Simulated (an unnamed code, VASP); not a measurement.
BN: VASP beside the unnamed code

INCAR

```
SYSTEM = BN
PREC = Accurate
ENCUT = 520
EDIFF = 1E-6
ISMEAR = 0
SIGMA = 0.05
LREAL = .False.
LASPH = .True.
NELM = 60
ALGO = Normal
ISIF = 2
LWAVE = .False.
LCHARG = .False.
NBANDS = 16
```

KPOINTS

```
Automatic mesh
0
Gamma
  12 12 4
  0 0 0
```

POSCAR

```
BN
1.0
    2.3487516621      0.0000000000      0.0000000000
   -1.1743758310      2.0340786065      0.0000000000
    0.0000000000      0.0000000000      6.5908320389
B N
2 2
Direct
    0.3333333333      0.6666666667      0.2500000000
    0.6666666667      0.3333333333      0.7500000000
    0.3333333333      0.6666666667      0.7500000000
    0.6666666667      0.3333333333      0.2500000000
```

Input for the unnamed code:

```yaml
crystal:
  lattice:
    - [2.3487516621, 0.0, 0.0]
    - [-1.174375831, 2.0340786065, 0.0]
    - [0.0, 0.0, 6.5908320389]
  atoms:
    - { symbol: B, position: [0.3333333333, 0.6666666667, 0.25] }
    - { symbol: B, position: [0.6666666667, 0.3333333333, 0.75] }
    - { symbol: "N", position: [0.3333333333, 0.6666666667, 0.75] }
    - { symbol: "N", position: [0.6666666667, 0.3333333333, 0.25] }
basis:
  ecutwfc: 520.0
kpoints:
  mp_grid: { grid: [12, 12, 4] }
hamiltonian:
  xc: lda
  pseudopotentials: { kind: paw, paw: { folder: soft_1 } }
scf:
  occupations: { method: gaussian, width: 0.05 }
output:
  forces: true
  stress: true
  eigenvalues: true
```

Alike in both runs: task single point; functional LDA; k mesh 12 × 12 × 4; occupations gaussian, width 0.05 eV; no spin polarisation.

```csv
,VASP,unnamed code
version,VASP 6.6.1,unnamed code
potentials or method,"VASP PAW LDA potentials, release 64 (B, N), cutoff 520 eV","scalar-relativistic, plane waves, PAW"
valence electrons in the cell,16,16
```

```tsv
	VASP	unnamed code	unnamed code less VASP
gap on the k mesh at the Fermi level (eV)	4.33	4.35	+0.016
least direct gap on the mesh (eV)	4.96	4.96	+0.006
```

LDA's correlation is that of Perdew and Zunger in VASP and of Perdew and Wang (1992) in the unnamed code.

Run times:

- unnamed code: 1 s of wall time on 1 thread of an Intel Xeon 6975P-C (Granite Rapids), started by `dft run input.yaml --threads 1 --pin off --max-ram 2048MiB --backend cpu --events-out ev --progress --plain --runs-dir out`.

Each time is that of a single run on a shared host, so it is rough. A run may also have computed things that aren't shown. The unnamed code was a development build. These times show the scale of the cost.
